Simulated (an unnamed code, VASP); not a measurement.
# Ga2SbAs in VASP and in the unnamed code

Contents of INCAR:

```
PREC = Accurate ; ENCUT = 520
EDIFF = 1E-6 ; ISMEAR = -1
SIGMA = 0.02 ; LREAL = False
LASPH = True ; NELM = 150
ALGO = Normal ; ISIF = 2
LWAVE = False ; LCHARG = False
MAGMOM = 0 0 0 0 0 0 0 0 0 0 0 0 0 0 0 0 0 0 0 0 0 0 0 0 ; LORBIT = 11
LSORBIT = True ; GGA_COMPAT = False
LORBMOM = True ; GGA = PE
NBANDS = 90 ; KPAR = 4
```

KPOINTS

```
regular mesh
0
Gamma
  6 6 6
```

The input POSCAR:

```
Ga2SbAs
1.0
   -2.9523697447      2.9523697447      5.8827502483
    2.9523697447     -2.9523697447      5.8827502483
    2.9523697447      2.9523697447     -5.8827502483
As Ga Sb
2 4 2
Direct
    0.0000000000      0.0000000000      0.0000000000
    0.2500000000      0.7500000000      0.5000000000
    0.6250000000      0.6496538607      0.5246538607
    0.8996538607      0.3750000000      0.0246538607
    0.1250000000      0.1003461393      0.4753461393
    0.3503461393      0.8750000000     -0.0246538607
    0.5000000000      0.5000000000      0.0000000000
    0.7500000000      0.2500000000      0.5000000000
```

Input for the unnamed code:

```yaml
crystal:
  lattice:
    - [-2.9523697447, 2.9523697447, 5.8827502483]
    - [2.9523697447, -2.9523697447, 5.8827502483]
    - [2.9523697447, 2.9523697447, -5.8827502483]
  atoms:
    - { symbol: As, position: [0.0, 0.0, 0.0] }
    - { symbol: Ga, position: [0.625, 0.6496538607, 0.5246538607] }
    - { symbol: As, position: [0.25, 0.75, 0.5] }
    - { symbol: Ga, position: [0.8996538607, 0.375, 0.0246538607] }
    - { symbol: Sb, position: [0.5, 0.5, 0.0] }
    - { symbol: Ga, position: [0.125, 0.1003461393, 0.4753461393] }
    - { symbol: Sb, position: [0.75, 0.25, 0.5] }
    - { symbol: Ga, position: [0.3503461393, 0.875, -0.0246538607] }
kpoints:
  mp_grid: { grid: [6, 6, 6] }
  band_path:
    path:
      - [0.0, 0.0, 0.0]
      - [0.0, 0.0, 0.5]
      - [0.25, 0.25, 0.25]
      - [0.0, 0.5, 0.0]
      - [0.5, 0.5, -0.5]
      - [0.3129681131, 0.6870318869, -0.3129681131]
      - [-0.3129681131, 0.3129681131, 0.3129681131]
      - [-0.1259362261, 0.1259362261, 0.5]
      - [0.5, 0.5, -0.1259362261]
    npoints: 1
hamiltonian:
  xc: pbe
scf:
  occupations: { method: fermi_dirac, width: 0.02 }
  n_extra_bands: 12
magnetization:
  noncollinear: true
  spin_orbit: true
output:
  forces: true
  stress: true
  eigenvalues: true
  write_density: true
  write_potential: true
  elf: true
  volumetric_format: npy
```

Alike in both runs: task single point; functional PBE; k mesh 6 × 6 × 6; occupations fermi-dirac, width 0.02 eV; non-collinear spin, spin-orbit coupling.

|  | VASP | unnamed code |
| --- | --- | --- |
| version | VASP 6.6.1 | unnamed code |
| potentials or method | VASP PAW PBE potentials, release 64 (As, Ga_d, Sb) | plane waves, PAW |
| plane-wave cutoff (eV) | 520 | 420 |
| valence electrons in the cell | 72 | 112 |

The unnamed code gave:

- pressure (GPa): 2.3

Q: Which values does VASP return?

A: Pressure (GPa): 2.5.

VASP's potentials hold 72 valence electrons a cell and the unnamed code's 112, so a difference there can come from the potentials and not from the codes.

How long it took:

- unnamed code: 133 s of wall time on 4 threads of an Arm Neoverse V2, started by `dft run input.yaml --threads 4 --pin off --max-ram 6451MiB --backend cpu --events-out ev --progress --plain --runs-dir out`.

Each run was timed once on a host shared with other jobs, which can slow it. A time includes anything else that the run computed. The unnamed code was a development build. These times show the scale of the cost.
